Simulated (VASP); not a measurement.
# Mg3MoS2 (an interface model) in VASP: relaxation of the atoms with PBEsol+D3(BJ)

Aim: the relaxation of the atoms of Mg3MoS2 (an interface model) with PBEsol+D3(BJ).

Everything below comes from runs of VASP 6.6.1. Logs are shortened: lines on timing, memory, paths and dates and some standing lists are left out, and cuts for length are marked.

## Step 1: The cell of the first run

The cell holds layers of an interface, 6 atoms: a = 3.119 Å, b = 3.119 Å, c = 25.081 Å, α = 90.00°, β = 90.00°, γ = 120.00°.

## Step 2: Relaxation of the atoms, PBEsol+D3(BJ)

The input, INCAR:

```
SYSTEM = Mg3MoS2
  ALGO = Normal
  DIPOL = 0.5 0.5 0.510
  EDIFF = 1E-7
  EDIFFG = -0.02
  ENCUT = 520
  GGA = PS
  GGA_COMPAT = .FALSE.
  IBRION = 2
  IDIPOL = 3
  ISIF = 2
  ISMEAR = 1
  IVDW = 12
  LASPH = .TRUE.
  LCHARG = .FALSE.
  LDIPOL = .TRUE.
  LREAL = .FALSE.
  LWAVE = .FALSE.
  NELM = 120
  NELMDL = -8
  NELMIN = 4
  NSW = 80
  PREC = Accurate
  SIGMA = 0.1
```

The input, KPOINTS:

```
k-points
0
G
  12 12 1
  0 0 0
```

The input, POSCAR:

```
Mg3MoS2
1.0
    3.1190161369      0.0000000000      0.0000000000
   -1.5595080684      2.7011472094      0.0000000000
    0.0000000000      0.0000000000     25.0810450377
Mg S Mo
3 2 1
Selective dynamics
Direct
    0.6666666667      0.3333333333      0.2790952287  F F F
    0.3333333333      0.6666666667      0.3792276017  T T T
    0.6666666667      0.3333333333      0.4769870859  T T T
    0.6666666667      0.3333333333      0.5784588803  T T T
    0.6666666667      0.3333333333      0.7041888475  T T T
    0.0000000000      1.0000000000      0.6417028612  T T T
```

Potentials or basis: VASP PAW PBE potentials, release 64 (Mg, S, Mo_sv).

Launch:

```sh
$ cat potpaw_PBE.64/Mg/POTCAR potpaw_PBE.64/S/POTCAR potpaw_PBE.64/Mo_sv/POTCAR > POTCAR
$ mpirun -np 1 vasp_std > vasp.out
```

OUTCAR:

```text
SYSTEM = Mg3MoS2
   EDIFF = 1E-7
   EDIFFG = -0.02
   ENCUT = 520
   GGA = PS
   IBRION = 2
   ISIF = 2
   ISMEAR = 1
   IVDW = 12
   LASPH = .TRUE.
   LREAL = .FALSE.
   NELM = 120
   NELMDL = -8
   NELMIN = 4
   NSW = 80
   PREC = Accurate
 IVDW          = 12

 ion  position               nearest neighbor table
   1  0.667  0.333  0.279-   2 3.09   2 3.09   2 3.09
   2  0.333  0.667  0.379-   3 3.04   3 3.04   3 3.04   1 3.09   1 3.09   1 3.09
   3  0.667  0.333  0.477-   4 2.55   2 3.04   2 3.04   2 3.04
   4  0.667  0.333  0.578-   6 2.40   6 2.40   6 2.40   3 2.55
   5  0.667  0.333  0.704-   6 2.39   6 2.39   6 2.39
   6  0.000  0.000  0.642-   5 2.39   5 2.39   5 2.39   4 2.40   4 2.40   4 2.40

  LATTYP: Found a hexagonal cell.
 ALAT       =     3.1190161369
 C/A-ratio  =     8.0413322461

  Lattice vectors:

 A1 = (   3.1190161369,   0.0000000000,   0.0000000000)
 A2 = (  -1.5595080684,   2.7011472094,   0.0000000000)
 A3 = (   0.0000000000,   0.0000000000,  25.0810450377)

Analysis of symmetry for initial positions (statically):
=====================================================================
 Subroutine PRICEL returns:
 Original cell was already a primitive cell.

 Routine SETGRP: Setting up the symmetry group for a
 hexagonal supercell.

 Subroutine GETGRP returns: Found  6 space group operations
 (whereof  6 operations were pure point group operations)
 out of a pool of 24 trial point group operations.

The static configuration has the point symmetry C_3v.

Analysis of symmetry for dynamics (positions and initial velocities):
=====================================================================
 Subroutine PRICEL returns:
 Original cell was already a primitive cell.

 Routine SETGRP: Setting up the symmetry group for a
 hexagonal supercell.

 Subroutine GETGRP returns: Found  6 space group operations
 (whereof  6 operations were pure point group operations)
 out of a pool of 24 trial point group operations.

The dynamic configuration has the point symmetry C_3v.

Analysis of constrained symmetry for selective dynamics:
=====================================================================
 Subroutine PRICEL returns:
 Original cell was already a primitive cell.

 Routine SETGRP: Setting up the symmetry group for a
 hexagonal supercell.

 Subroutine GETGRP returns: Found  6 space group operations
 (whereof  6 operations were pure point group operations)
 out of a pool of 24 trial point group operations.

The constrained configuration has the point symmetry C_3v.

 Subroutine INISYM returns: Found  6 space group operations
 (whereof  6 operations are pure point group operations),
 and found     1 'primitive' translations

----------------------------------------------------------------------------------------

                                     Primitive cell

  volume of cell :     211.3058

  direct lattice vectors                    reciprocal lattice vectors
     3.119016137  0.000000000  0.000000000     0.320613923  0.185106535  0.000000000
    -1.559508068  2.701147209  0.000000000     0.000000000  0.370213070  0.000000000
     0.000000000  0.000000000 25.081045038     0.000000000  0.000000000  0.039870747

  length of vectors
     3.119016137  3.119016137 25.081045038     0.370213070  0.370213070  0.039870747

  position of ions in fractional coordinates (direct lattice)
     0.666666667  0.333333333  0.279095229
     0.333333333  0.666666667  0.379227602
[... 95 lines left out ...]
   EFERMI_NEDOS =   21; number of points for ismear=-14 and -15
   IALGO  =     38    algorithm
   IMIX   =      4    mixing-type and parameters
     AMIX     =   0.40;   BMIX     =  1.00
     AMIX_MAG =   1.60;   BMIX_MAG =  1.00
  volume/ion in A,a.u.               =      35.22       237.66
  Fermi-wavevector in a.u.,A,eV,Ry     =   0.872612  1.648997 10.360170  0.761451
  Thomas-Fermi vector in A             =   1.991886
   LORBIT       =      0    0 simple, 1 ext, 2 COOP (PROOUT), +10 PAW based schemes
   GGA     = PS    functional components
   LHFCALC =     F    Hartree Fock is set to
   AEXX    =    0.0000 exact exchange contribution
   IVDW    =    12    specifies the selected vdW correction
   LEPSILON=     F    determine dielectric tensor
   LRPA    =     F    only Hartree local field effects (RPA)
 conjugate gradient relaxation of ions
 non-spin polarized calculation
 Methfessel and Paxton  Order N= 1 SIGMA  =   0.10
  energy-cutoff  :      520.00
  volume of cell :      211.31
 maximum number of plane-waves:      5722
 NGX is ok and might be reduce to    24
   NGX = 11   NGY = 11   NGZ = 93

 dipolmoment           0.000000      0.000000     -0.021771 electrons x Angstroem

--------------------------------------- Ionic step        1  -------------------------------------------

 number of electron      32.0000000 magnetization

 Free energy of the ion-electron system (eV)
  ---------------------------------------------------
  ext. energy  EPLUGINS =         0.00000000
  ---------------------------------------------------
  free energy    TOTEN  =       -28.13339096 eV

  energy without entropy =      -28.12938649  energy(sigma->0) =      -28.13205614

------------------------ aborting loop because EDIFF is reached ----------------------------------------

 Edisp (eV)   -1.66931

 E8    (eV) :    -1.0965

  FORCE on cell =-STRESS in cart. coord.  units (eV):
  Direction    XX          YY          ZZ          XY          YZ          ZX
  --------------------------------------------------------------------------------------
  -------------------------------------------------------------------------------------
  Total      -0.00640    -0.00640    -0.19717    -0.00000    -0.00000     0.00000
  in kB      -0.04856    -0.04856    -1.49498    -0.00000    -0.00000     0.00000
  external pressure =       -0.53 kB  Pullay stress =        0.00 kB

 VOLUME and BASIS-vectors are now :
 -----------------------------------------------------------------------------
  energy-cutoff  :      520.00
  volume of cell :      211.31
      direct lattice vectors                 reciprocal lattice vectors
     3.119016137  0.000000000  0.000000000     0.320613923  0.185106535  0.000000000
    -1.559508068  2.701147209  0.000000000     0.000000000  0.370213070  0.000000000
     0.000000000  0.000000000 25.081045038     0.000000000  0.000000000  0.039870747

 POSITION                                       TOTAL-FORCE (eV/Angst)
 -----------------------------------------------------------------------------------
      1.55951      0.90038      7.00000        -0.000000     -0.000000      0.001098
     -0.00000      1.80076      9.51142        -0.000000     -0.000000      0.001987
      1.55951      0.90038     11.96333        -0.000000     -0.000000     -0.004865
      1.55951      0.90038     14.50835         0.000000     -0.000000      0.050847
      1.55951      0.90038     17.66179        -0.000000      0.000000     -0.045838
      0.00000      0.00000     16.09458        -0.000000     -0.000000     -0.003229
 -----------------------------------------------------------------------------------
    total drift:                               -0.000000      0.000000      0.000163

  FREE ENERGIE OF THE ION-ELECTRON SYSTEM (eV)
  ---------------------------------------------------
  free  energy   TOTEN  =       -29.8027059223 eV

  energy  without entropy=      -29.7987014479  energy(sigma->0) =      -29.80137110

--------------------------------------- Ionic step        2  -------------------------------------------

 number of electron      32.0000000 magnetization

 dipolmoment           0.000000      0.000000      0.040867 electrons x Angstroem

 Free energy of the ion-electron system (eV)
  ---------------------------------------------------
  ext. energy  EPLUGINS =         0.00000000
  ---------------------------------------------------
  free energy    TOTEN  =       -28.13334696 eV

  energy without entropy =      -28.12932458  energy(sigma->0) =      -28.13200617

 E-fermi :   1.3036     XC(G=0):  -5.8483

 val. band max:        1.2799896308   @ k =   0.1667   0.0833   0.0000
 cond. band min:       1.3058891299   @ k =   0.3333   0.1667   0.0000
 fundamental gap:      0.0258994991
 Fermi energy:         1.3036260180

 k-point     1 :       0.0000    0.0000    0.0000
  band No.  band energies     occupation
      1     -60.9412      2.00000
      2     -35.1776      2.00000
      3     -34.8792      2.00000
      4     -34.8792      2.00000
      5     -14.8035      2.00000
      6     -13.4542      2.00000
[... 426 lines left out ...]
     19       2.2134     -0.00000
     20       2.6504     -0.00000

------------------------ aborting loop because EDIFF is reached ----------------------------------------

 vacuum level on the upper side and lower side of the slab       (xc-potential included)         0.352        -0.578

 Edisp (eV)   -1.66948

 E8    (eV) :    -1.0966

  FORCE on cell =-STRESS in cart. coord.  units (eV):
  Direction    XX          YY          ZZ          XY          YZ          ZX
  --------------------------------------------------------------------------------------
  -------------------------------------------------------------------------------------
  Total       0.04145     0.04145    -0.07729     0.00000     0.00000    -0.00000
  in kB       0.31429     0.31429    -0.58603     0.00000     0.00000    -0.00000
  external pressure =        0.01 kB  Pullay stress =        0.00 kB

 VOLUME and BASIS-vectors are now :
 -----------------------------------------------------------------------------
  energy-cutoff  :      520.00
  volume of cell :      211.31
      direct lattice vectors                 reciprocal lattice vectors
     3.119016137  0.000000000  0.000000000     0.320613923  0.185106535  0.000000000
    -1.559508068  2.701147209  0.000000000     0.000000000  0.370213070  0.000000000
     0.000000000  0.000000000 25.081045038     0.000000000  0.000000000  0.039870747

 POSITION                                       TOTAL-FORCE (eV/Angst)
 -----------------------------------------------------------------------------------
      1.55951      0.90038      7.00000        -0.000000     -0.000000      0.001294
     -0.00000      1.80076      9.51152        -0.000000     -0.000000      0.001027
      1.55951      0.90038     11.96310        -0.000000     -0.000000      0.001480
      1.55951      0.90038     14.51081         0.000000      0.000000      0.001499
      1.55951      0.90038     17.65958         0.000000     -0.000000     -0.005731
      1.55951      2.70115     16.09442        -0.000000     -0.000000      0.000431
 -----------------------------------------------------------------------------------
    total drift:                               -0.000000      0.000000     -0.000068

  FREE ENERGIE OF THE ION-ELECTRON SYSTEM (eV)
  ---------------------------------------------------
  free  energy   TOTEN  =       -29.8028298256 eV

  energy  without entropy=      -29.7988074499  energy(sigma->0) =      -29.80148903

 reached required accuracy - stopping structural energy minimisation

 vacuum level on the upper side and lower side of the slab         5.626         4.680
```

Wall time 5.9 min (1 thread of Intel Xeon 8259CL, shared host); peak memory 0.4 GiB.

Results:

```yaml
Free_energy: -29.8028 eV
Energy_gained_by_relaxing: 0.0 meV/atom
Ionic_steps: 2
Band_gap_on_the_k_mesh: zero (bands 16 and 17 overlap by 0.08 eV)
Dispersion_energy_per_atom: -0.278 eV
```

The path:
```tsv
step	energy change (eV)	largest force on free atoms (eV/Å)	pressure (GPa)
1	0.0000	0.0508	-0.05
2	-0.0001	0.0057	0.00
```

Final structure:
```
Mg S Mo
1.0
     3.11902    0.00000    0.00000
    -1.55951    2.70115    0.00000
     0.00000    0.00000   25.08105
Mg S Mo
3 2 1
Direct
  0.66667 0.33333 0.27910
  0.33333 0.66667 0.37923
  0.66667 0.33333 0.47698
  0.66667 0.33333 0.57856
  0.66667 0.33333 0.70410
  0.00000 0.00000 0.64170
```

Caveat: the PAW data sets were made with another functional, which shifts forces and pressure a little.

The gap in the log of VASP goes by the Fermi energy; the results here count the filled bands.